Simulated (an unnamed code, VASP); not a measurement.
**Two plane-wave programs on SiSeF2**

```
CELL_PARAMETERS angstrom
4.76141 0.00000 0.00000
0.00000 4.76141 0.00000
0.00000 0.00000 2.71201
ATOMIC_POSITIONS crystal
Si 0.50000 0.50000 0.50000
Se 0.00000 0.00000 0.00000
F 0.00000 0.50000 0.00000
F 0.50000 0.00000 0.00000
```

Alike in both runs: task relaxation of cell and atoms; functional PBE; k mesh 4 × 4 × 6; occupations gaussian, width 0.1 eV; no spin polarisation.

```csv
,VASP,unnamed code
version,VASP 6.6.1,unnamed code
potentials or method,"VASP PAW PBE potentials, release 64 (Si, Se, F)","scalar-relativistic, plane waves, PAW"
plane-wave cutoff (eV),600,420
valence electrons in the cell,24,34
```

```tsv
	VASP	unnamed code	unnamed code less VASP
gap on the k mesh at the Fermi level, each at its own relaxed structure (eV)	none	none	-
relaxed volume (Å³/atom)	15.10	15.15	+0.048
relaxed length of the cell vector where the two differ most in proportion (Å)	2.566	2.572	+0.0057
```

A gap of «none» marks a metal or a gap that the smearing closes. VASP's potentials hold 24 valence electrons a cell and the unnamed code's 34, so a difference there can come from the potentials and not from the codes.

The k mesh is coarse, so the values compare programs but aren't converged.

Cost of the runs:

- unnamed code: 14 s of wall time on 1 thread of an Intel Xeon at 2.7 GHz, started by `dft run input.yaml --threads 1 --pin off --max-ram 2560MiB --backend cpu --events-out ev --progress --plain --runs-dir out`.

Each time is that of a single run on a host shared with other jobs, which can slow it. The unnamed code's time covers its whole relaxation, of 4 steps. The unnamed code was a development build.
